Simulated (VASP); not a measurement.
# MgSnO2 (P4/nmm) in VASP: notebook

The runs below take MgSnO2 through single point, relaxation of cell and atoms, with PBE.

Everything below comes from runs of VASP 6.6.1. Logs are shortened: lines on timing, memory, paths and dates and some standing lists are left out, and cuts for length are marked.

**1. The cell of the first run**

It takes space group P4/nmm (No. 129, tetragonal). The conventional cell has a = 3.962 Å, b = 3.962 Å, c = 9.213 Å, α = 90.00°, β = 90.00°, γ = 90.00°. Within 2.6 Å of Mg (site symmetry 4mm) lie 4 O at 1.99 Å. Within 3.0 Å of Sn (site symmetry 4mm) lie 4 O at 2.28 Å. Within 2.6 Å of O (site symmetry -4m2) lie 4 Mg at 1.99 Å. O (site symmetry -4m2) has 4 Sn at 2.28 Å and 4 O at 2.80 Å within 3.0 Å.

**2. Single point, PBE**

The input, INCAR:

```
SYSTEM = MgSnO2
PREC = Accurate
ENCUT = 520
EDIFF = 1E-6
ISMEAR = 0
SIGMA = 0.15
LREAL = .False.
LASPH = .True.
NELM = 60
ALGO = Normal
ISIF = 2
LWAVE = .False.
LCHARG = .False.
GGA = PE
NBANDS = 38
```

The input, KPOINTS:

```
Automatic mesh
0
Gamma
  3 3 2
  0 0 0
```

The input, POSCAR:

```
MgSnO2
1.0
    3.9621123532      0.0000000000      0.0000000000
    0.0000000000      3.9621123532      0.0000000000
    0.0000000000      0.0000000000      9.2129894928
Mg Sn O
2 2 4
Direct
    0.0000000000      0.5000000000      0.4846719644
    0.5000000000      0.0000000000      0.5153280356
    0.0000000000      0.5000000000      0.1230474044
    0.5000000000      0.0000000000      0.8769525956
    0.5000000000      0.5000000000      0.5000000000
    0.0000000000      0.0000000000      0.5000000000
    0.5000000000      0.5000000000      0.0000000000
    0.0000000000      0.0000000000      0.0000000000
```

Potentials or basis: VASP PAW PBE potentials, release 64 (Mg, Sn_d, O).

Launch:

```
$ cat potpaw_PBE.64/Mg/POTCAR potpaw_PBE.64/Sn_d/POTCAR potpaw_PBE.64/O/POTCAR > POTCAR
$ mpirun -np 1 vasp_std > vasp.out
```

OUTCAR:

```text
SYSTEM = MgSnO2
   PREC = Accurate
   ENCUT = 520
   EDIFF = 1E-6
   ISMEAR = 0
   LREAL = .False.
   LASPH = .True.
   NELM = 60
   ISIF = 2
   GGA = PE

 ion  position               nearest neighbor table
   1  0.000  0.500  0.485-   5 1.99   6 1.99   6 1.99   5 1.99   2 2.82   2 2.82   2 2.82   2 2.82
                             3 3.33
   2  0.500  0.000  0.515-   5 1.99   6 1.99   5 1.99   6 1.99   1 2.82   1 2.82   1 2.82   1 2.82
                             4 3.33
   3  0.000  0.500  0.123-   7 2.28   8 2.28   8 2.28   7 2.28   1 3.33   4 3.60   4 3.60   4 3.60
                             4 3.60
   4  0.500  0.000  0.877-   7 2.28   8 2.28   7 2.28   8 2.28   2 3.33   3 3.60   3 3.60   3 3.60
                             3 3.60
   5  0.500  0.500  0.500-   1 1.99   2 1.99   2 1.99   1 1.99
   6  0.000  0.000  0.500-   1 1.99   2 1.99   1 1.99   2 1.99
   7  0.500  0.500  0.000-   3 2.28   4 2.28   4 2.28   3 2.28
   8  0.000  0.000  0.000-   3 2.28   4 2.28   3 2.28   4 2.28

  LATTYP: Found a simple tetragonal cell.
 ALAT       =     3.9621123532
 C/A-ratio  =     2.3252721456

  Lattice vectors:

 A1 = (   3.9621123532,   0.0000000000,   0.0000000000)
 A2 = (   0.0000000000,   3.9621123532,   0.0000000000)
 A3 = (   0.0000000000,   0.0000000000,   9.2129894928)

Analysis of symmetry for initial positions (statically):
=====================================================================
 Subroutine PRICEL returns:
 Original cell was already a primitive cell.

 Routine SETGRP: Setting up the symmetry group for a
 simple tetragonal supercell.

 Subroutine GETGRP returns: Found 16 space group operations
 (whereof  8 operations were pure point group operations)
 out of a pool of 16 trial point group operations.

The static configuration has the point symmetry D_2d.
 The point group associated with its full space group is D_4h.

Analysis of symmetry for dynamics (positions and initial velocities):
=====================================================================
 Subroutine PRICEL returns:
 Original cell was already a primitive cell.

 Routine SETGRP: Setting up the symmetry group for a
 simple tetragonal supercell.

 Subroutine GETGRP returns: Found 16 space group operations
 (whereof  8 operations were pure point group operations)
 out of a pool of 16 trial point group operations.

The dynamic configuration has the point symmetry D_2d.
 The point group associated with its full space group is D_4h.

 Subroutine INISYM returns: Found 16 space group operations
 (whereof  8 operations are pure point group operations),
 and found     1 'primitive' translations

----------------------------------------------------------------------------------------

                                     Primitive cell

  volume of cell :     144.6286

  direct lattice vectors                    reciprocal lattice vectors
     3.962112353  0.000000000  0.000000000     0.252390622  0.000000000  0.000000000
     0.000000000  3.962112353  0.000000000     0.000000000  0.252390622  0.000000000
     0.000000000  0.000000000  9.212989493     0.000000000  0.000000000  0.108542401

  length of vectors
     3.962112353  3.962112353  9.212989493     0.252390622  0.252390622  0.108542401

  position of ions in fractional coordinates (direct lattice)
     0.000000000  0.500000000  0.484671964
     0.500000000  0.000000000  0.515328036
     0.000000000  0.500000000  0.123047404
     0.500000000  0.000000000  0.876952596
     0.500000000  0.500000000  0.500000000
     0.000000000  0.000000000  0.500000000
     0.500000000  0.500000000  0.000000000
     0.000000000  0.000000000  0.000000000

  ion indices of the primitive-cell ions
   primitive index   ion index
                 1           1
                 2           2
                 3           3
                 4           4
                 5           5
                 6           6
                 7           7
                 8           8

----------------------------------------------------------------------------------------

 KPOINTS: Automatic mesh

Automatic generation of k-mesh.
 Grid dimensions read from file:
 generate k-points for:    3    3    2

 Generating k-lattice:

  Cartesian coordinates                     Fractional coordinates (reciprocal lattice)
     0.084130207  0.000000000  0.000000000     0.333333333  0.000000000  0.000000000
     0.000000000  0.084130207  0.000000000     0.000000000  0.333333333  0.000000000
     0.000000000  0.000000000  0.054271201     0.000000000  0.000000000  0.500000000

  Length of vectors
     0.084130207  0.084130207  0.054271201

  Shift w.r.t. Gamma in fractional coordinates (k-lattice)
     0.000000000  0.000000000  0.000000000

 Subroutine IBZKPT returns following result:
 ===========================================

 Found      6 irreducible k-points:

 Following reciprocal coordinates:
            Coordinates               Weight
[... 49 lines left out ...]
   GGA     = PE    functional components
   LHFCALC =     F    Hartree Fock is set to
   AEXX    =    0.0000 exact exchange contribution
   IVDW    =     0    specifies the selected vdW correction
   LEPSILON=     F    determine dielectric tensor
   LRPA    =     F    only Hartree local field effects (RPA)
 non-spin polarized calculation
 Gauss-broadening in eV      SIGMA  =   0.15
  energy-cutoff  :      520.00
  volume of cell :      144.63
 maximum number of plane-waves:      3938
 NGX is ok and might be reduce to    30

 number of electron      55.9999989 magnetization

 Free energy of the ion-electron system (eV)
  ---------------------------------------------------
  ext. energy  EPLUGINS =         0.00000000
  ---------------------------------------------------
  free energy    TOTEN  =       -44.86017471 eV

  energy without entropy =      -44.86017471  energy(sigma->0) =      -44.86017471

 E-fermi :   3.3416     XC(G=0):  -8.8214

 val. band max:        2.6917472707   @ k =   0.0000   0.0000   0.0000
 cond. band min:       4.5232201201   @ k =   0.0000   0.0000   0.0000
 fundamental gap:      1.8314728494
 Fermi energy:         3.3416279781

 k-point     1 :       0.0000    0.0000    0.0000
  band No.  band energies     occupation
      1     -18.3725      2.00000
      2     -18.0520      2.00000
      3     -18.0494      2.00000
      4     -18.0494      2.00000
      5     -18.0311      2.00000
      6     -18.0220      2.00000
[... 30 lines left out ...]
     37      10.8574      0.00000
     38      10.9525      0.00000

 k-point     2 :       0.3333    0.0000    0.0000
  band No.  band energies     occupation
      1     -18.3225      2.00000
      2     -18.1650      2.00000
      3     -18.0536      2.00000
      4     -18.0466      2.00000
      5     -18.0333      2.00000
      6     -18.0201      2.00000
[... 30 lines left out ...]
     37      10.9688      0.00000
     38      11.2885      0.00000

 k-point     3 :       0.3333    0.3333    0.0000
  band No.  band energies     occupation
      1     -18.3076      2.00000
      2     -18.2365      2.00000
      3     -18.0395      2.00000
      4     -18.0343      2.00000
      5     -18.0309      2.00000
      6     -18.0234      2.00000
[... 30 lines left out ...]
     37      11.0164      0.00000
     38      11.0968      0.00000

 k-point     4 :       0.0000    0.0000    0.5000
  band No.  band energies     occupation
      1     -18.3725      2.00000
      2     -18.0520      2.00000
      3     -18.0494      2.00000
      4     -18.0494      2.00000
      5     -18.0311      2.00000
      6     -18.0220      2.00000
[... 30 lines left out ...]
     37      11.2750      0.00000
     38      11.5300      0.00000

 k-point     5 :       0.3333    0.0000    0.5000
  band No.  band energies     occupation
      1     -18.3225      2.00000
      2     -18.1650      2.00000
      3     -18.0536      2.00000
      4     -18.0466      2.00000
      5     -18.0333      2.00000
      6     -18.0201      2.00000
[... 30 lines left out ...]
     37      10.9989      0.00000
     38      11.5618      0.00000

 k-point     6 :       0.3333    0.3333    0.5000
  band No.  band energies     occupation
      1     -18.3077      2.00000
      2     -18.2365      2.00000
      3     -18.0395      2.00000
      4     -18.0343      2.00000
      5     -18.0309      2.00000
      6     -18.0234      2.00000
[... 30 lines left out ...]
     37      10.6231      0.00000
     38      11.6308      0.00000

------------------------ aborting loop because EDIFF is reached ----------------------------------------

  FORCE on cell =-STRESS in cart. coord.  units (eV):
  Direction    XX          YY          ZZ          XY          YZ          ZX
  --------------------------------------------------------------------------------------
  -------------------------------------------------------------------------------------
  Total        0.0170988      0.0170988      0.0924491      0.0000000      0.0000000      0.0000000
  in kB        0.1894182      0.1894182      1.0241396      0.0000000      0.0000000      0.0000000
  external PRESSURE =       0.4676587 kB  Pullay stress =       0.0000000 kB

 VOLUME and BASIS-vectors are now :
 -----------------------------------------------------------------------------
  energy-cutoff  :      520.00
  volume of cell :      144.63
      direct lattice vectors                 reciprocal lattice vectors
     3.962112353  0.000000000  0.000000000     0.252390622  0.000000000  0.000000000
     0.000000000  3.962112353  0.000000000     0.000000000  0.252390622  0.000000000
     0.000000000  0.000000000  9.212989493     0.000000000  0.000000000  0.108542401

 POSITION                                       TOTAL-FORCE (eV/Angst)
 -----------------------------------------------------------------------------------
      0.00000      1.98106      4.46528        -0.000000      0.000000     -0.016914
      1.98106      0.00000      4.74771         0.000000      0.000000      0.016914
      0.00000      1.98106      1.13363         0.000000      0.000000      0.004374
      1.98106      0.00000      8.07936        -0.000000      0.000000     -0.004374
      1.98106      1.98106      4.60649        -0.000000     -0.000000      0.000000
      0.00000      0.00000      4.60649        -0.000000      0.000000      0.000000
      1.98106      1.98106      0.00000        -0.000000      0.000000      0.000000
      0.00000      0.00000      0.00000        -0.000000      0.000000      0.000000
 -----------------------------------------------------------------------------------
    total drift:                                0.000000      0.000000      0.000000

  FREE ENERGIE OF THE ION-ELECTRON SYSTEM (eV)
  ---------------------------------------------------
  free  energy   TOTEN  =       -44.8601747124 eV

  energy  without entropy=      -44.8601747124  energy(sigma->0) =      -44.86017471
```

It took 82 s on 1 thread of Intel Xeon 8259CL, shared host; peak memory 0.25 GiB.

What came out:

| Item | Value |
| --- | --- |
| Free energy | -44.8602 eV |
| Pressure | 0.0 GPa |
| Largest force | 0.017 eV/Å |
| Band gap on the k mesh | 1.83 eV |

Forces in eV/Å, atoms in the order of the input:
```
Mg   0.000  0.000 -0.017
Mg   0.000  0.000  0.017
Sn   0.000  0.000  0.004
Sn   0.000  0.000 -0.004
O    0.000  0.000  0.000
O    0.000  0.000  0.000
O    0.000  0.000  0.000
O    0.000  0.000  0.000
```

Caveat: the k points lie up to 0.53 Å⁻¹ apart; spin-orbit coupling is left out, which moves the levels of the heavy elements. A k mesh can miss the band edges.

**3. Single point, PBE**

This run uses another cell than the first one, of 18.25 Å³/atom.

The input, INCAR:

```
ALGO = Normal ; EDIFF = 1E-6
ENCUT = 520 ; GGA = PE
ISIF = 2 ; ISMEAR = 0
LASPH = T ; LCHARG = F
LREAL = F ; LWAVE = F
NBANDS = 38 ; NELM = 80
PREC = Accurate ; SIGMA = 0.1
```

The input, KPOINTS:

```
k-points
0
Gamma
  4 4 2
```

The input, POSCAR:

```
MgSnO2
1.0
    3.9610772663      0.0000000000      0.0000000000
    0.0000000000      3.9610772663      0.0000000000
    0.0000000000      0.0000000000      9.3029575043
Mg Sn O
2 2 4
Direct
    0.0000000000      0.5000000000      0.4830507461
    0.5000000000      0.0000000000      0.5169492539
    0.0000000000      0.5000000000      0.1216728009
    0.5000000000      0.0000000000      0.8783271991
    0.5000000000      0.5000000000      0.5000000000
    0.0000000000      0.0000000000      0.5000000000
    0.5000000000      0.5000000000      0.0000000000
    0.0000000000      0.0000000000      0.0000000000
```

Potentials or basis: VASP PAW PBE potentials, release 64 (Mg, Sn_d, O).

Launch:

```
$ cat potpaw_PBE.64/Mg/POTCAR potpaw_PBE.64/Sn_d/POTCAR potpaw_PBE.64/O/POTCAR > POTCAR
$ mpirun -np 1 vasp_std > vasp.out
```

Run time: 2.2 min. Hardware: 1 thread of Intel Xeon 8259CL, shared host; peak memory 0.26 GiB.

The run converged. Its results:

```
Free energy            : -44.8715 eV
Pressure               : 0.0 GPa
Largest force          : 0.072 eV/Å
Band gap on the k mesh : 1.85 eV
```

Forces in eV/Å, atoms in the order of the input:
```
Mg   0.000  0.000  0.006
Mg   0.000  0.000 -0.006
Sn   0.000  0.000  0.072
Sn   0.000  0.000 -0.072
O    0.000  0.000  0.000
O    0.000  0.000  0.000
O    0.000  0.000  0.000
O    0.000  0.000  0.000
```

Levels at points of the mesh, in eV from the valence-band top:
```csv
k point,band 24,band 25,band 26,band 27,band 28,band 29,band 30,band 31,band 32,band 33
"(0.00, 0.00, 0.00)",-2.31,-0.15,-0.15,-0.05,0.00,1.85,2.50,4.91,4.91,5.75
"(0.50, 0.00, 0.00)",-1.64,-1.38,-1.38,-0.62,-0.62,3.00,3.00,4.66,4.66,6.35
"(0.50, 0.50, 0.00)",-1.30,-0.92,-0.92,-0.14,-0.14,2.62,2.62,5.04,5.04,5.65
"(0.00, 0.00, 0.50)",-1.80,-0.60,-0.15,-0.15,-0.05,1.97,2.73,4.97,4.97,5.54
"(0.50, 0.00, 0.50)",-1.64,-1.53,-1.53,-0.48,-0.48,2.94,2.94,4.78,4.78,6.36
"(0.50, 0.50, 0.50)",-1.28,-0.96,-0.96,-0.14,-0.14,2.84,2.84,4.65,4.65,5.32
```

Caveat: spin-orbit coupling is left out, which moves the levels of the heavy elements.

**4. Relaxation of cell and atoms, PBE**

This run uses another cell than the first one, of 14.20 Å³/atom.

The input, INCAR:

```
PREC = Accurate
ENCUT = 600
EDIFF = 1E-7
ISMEAR = 0
SIGMA = 0.15
LREAL = F
LASPH = T
NELM = 60
ALGO = Normal
ISIF = 3
LWAVE = F
LCHARG = F
GGA = PE
IBRION = 2
NSW = 36
EDIFFG = -0.08
```

The input, KPOINTS:

```
Automatic mesh
0
Gamma
  3 3 2
```

The input, POSCAR:

```
MgSnO2
1.0
    3.7000000000      0.0000000000      0.0000000000
    0.0000000000      3.7000000000      0.0000000000
    0.0000000000      0.0000000000      8.3000000000
Mg Sn O
2 2 4
Direct
    0.0000000000      0.5000000000      0.6060000000
    0.5000000000      0.0000000000      0.3940000000
    0.0000000000      0.5000000000      0.1480000000
    0.5000000000      0.0000000000      0.8520000000
    0.5000000000      0.5000000000      0.5000000000
    0.0000000000      0.0000000000      0.5000000000
    0.5000000000      0.5000000000      0.0000000000
    0.0000000000      0.0000000000      0.0000000000
```

Launch:

```
$ cat potpaw_PBE.64/Mg/POTCAR potpaw_PBE.64/Sn_d/POTCAR potpaw_PBE.64/O/POTCAR > POTCAR
$ mpirun -np 1 vasp_std > vasp.out
```

It took 15 min on 1 thread of Intel Xeon 8259CL, shared host; peak memory 0.26 GiB.

Results (log left out):

```
Free energy                           : -44.8332 eV
Relaxed volume                        : 18.22 Å³/atom
Relaxed cell                          : a = 3.955 Å, b = 3.955 Å, c = 9.320 Å, α = 90.00°, β = 90.00°, γ = 90.00°
Space group after relaxing (to 0.1 Å) : P4/nmm (No. 129)
Energy gained by relaxing             : 358.7 meV/atom
Ionic steps                           : 16
Pressure after relaxing               : 0.1 GPa
Largest force after relaxing          : 0.078 eV/Å
Band gap on the k mesh                : 1.83 eV
```

Forces on the atoms (eV/Å):
```
Mg   0.000  0.000  0.078
Mg   0.000  0.000 -0.078
Sn   0.000  0.000  0.071
Sn   0.000  0.000 -0.071
O    0.000  0.000  0.000
O    0.000  0.000  0.000
O    0.000  0.000  0.000
O    0.000  0.000  0.000
```

Stress tensor (GPa, compression positive):
```
 0.13  0.00  0.00
 0.00  0.13  0.00
 0.00  0.00 -0.06
```

The path:
| step | energy change (eV) | largest force (eV/Å) | pressure (GPa) | volume (Å³) |
| --- | --- | --- | --- | --- |
| 1 | 0.0000 | 2.8438 | 6.29 | 113.63 |
| 2 | -1.0939 | 2.6757 | -0.14 | 122.99 |
| 3 | -1.6128 | 1.8860 | -6.33 | 134.70 |
| 4 | -2.2662 | 1.0409 | -1.48 | 130.68 |
| 5 | -2.4217 | 0.9409 | 3.54 | 127.07 |
| 6 | -2.6327 | 0.2943 | 0.92 | 131.53 |
| 7 | -2.7004 | 0.4269 | -1.61 | 136.01 |
| 8 | -2.8044 | 0.2772 | 0.86 | 135.49 |
| 9 | -2.8087 | 0.2338 | 1.54 | 135.31 |
| 10 | -2.8431 | 0.2851 | 0.23 | 139.37 |
| 11 | -2.8484 | 0.3258 | -0.54 | 142.00 |
| 12 | -2.8576 | 0.1532 | 0.82 | 142.71 |
| 13 | -2.8594 | 0.1641 | 0.42 | 142.51 |
| 14 | -2.8647 | 0.1445 | 0.01 | 144.03 |
| 15 | -2.8667 | 0.1271 | -0.41 | 145.67 |
| 16 | -2.8696 | 0.0780 | 0.07 | 145.78 |

Final structure:
```cif
data_structure
_symmetry_space_group_name_H-M 'P 1'
_symmetry_Int_Tables_number 1
_cell_length_a 3.9550
_cell_length_b 3.9550
_cell_length_c 9.3195
_cell_angle_alpha 90.000
_cell_angle_beta 90.000
_cell_angle_gamma 90.000
_cell_volume 145.78
loop_
_atom_site_label
_atom_site_type_symbol
_atom_site_fract_x
_atom_site_fract_y
_atom_site_fract_z
_atom_site_occupancy
Mg1 Mg 0.00000 0.50000 0.47874 1
Mg2 Mg 0.50000 0.00000 0.52126 1
Sn1 Sn 0.00000 0.50000 0.12153 1
Sn2 Sn 0.50000 0.00000 0.87847 1
O1 O 0.50000 0.50000 0.50000 1
O2 O 0.00000 0.00000 0.50000 1
O3 O 0.50000 0.50000 0.00000 1
O4 O 0.00000 0.00000 0.00000 1
```

Levels at points of the mesh, in eV from the valence-band top:
```tsv
k point	band 24	band 25	band 26	band 27	band 28	band 29	band 30	band 31	band 32	band 33
(0.00, 0.00, 0.00)	-2.29	-0.07	-0.07	-0.03	0.00	1.83	2.47	4.88	4.88	5.79
(0.00, 0.00, 0.50)	-1.77	-0.65	-0.07	-0.07	0.00	1.96	2.70	4.94	4.94	5.57
```

Caveat: the k points lie up to 0.53 Å⁻¹ apart in the final cell; the volume moved by over 15 % at a fixed basis, so the end points are rough; spin-orbit coupling is left out, which moves the levels of the heavy elements; the relaxation stopped at a loose force limit of 0.08 eV/Å, so its end isn't a converged minimum. A k mesh can miss the band edges.

**5. The runs side by side**

| task | cell | k mesh | cutoff (eV) | smearing | gap on the mesh (eV) | pressure (GPa) | largest force (eV/Å) |
| --- | --- | --- | --- | --- | --- | --- | --- |
| single point | a = 3.962, b = 3.962, c = 9.213 Å, 8 atoms, atomic positions A | 3 × 3 × 2 | 520 | gaussian 0.15 eV | 1.83 | 0.0 | 0.02 |
| single point | a = 3.961, b = 3.961, c = 9.303 Å, 8 atoms, atomic positions B | 4 × 4 × 2 | 520 | gaussian 0.1 eV | 1.85 | 0.0 | 0.07 |
| relaxation of cell and atoms | relaxed from a = 3.700, b = 3.700, c = 8.300 Å, 8 atoms, atomic positions C | 3 × 3 × 2 | 600 | gaussian 0.15 eV | 1.83 | 0.1 | 0.08 |

Alike in all rows: level PBE; potentials or basis VASP PAW PBE potentials, release 64 (Mg, Sn_d, O); no spin polarisation.

Caveats: some runs use coarse meshes; spin-orbit coupling is left out, which moves the levels of the heavy elements; the volume moved by over 15 % at a fixed basis, so the end points are rough (at least some runs); the relaxation stopped at a loose force limit of 0.08 eV/Å, so its end isn't a converged minimum (at least some runs).

Total energies depend on the potentials used, so only differences within one code and one set of settings carry meaning.
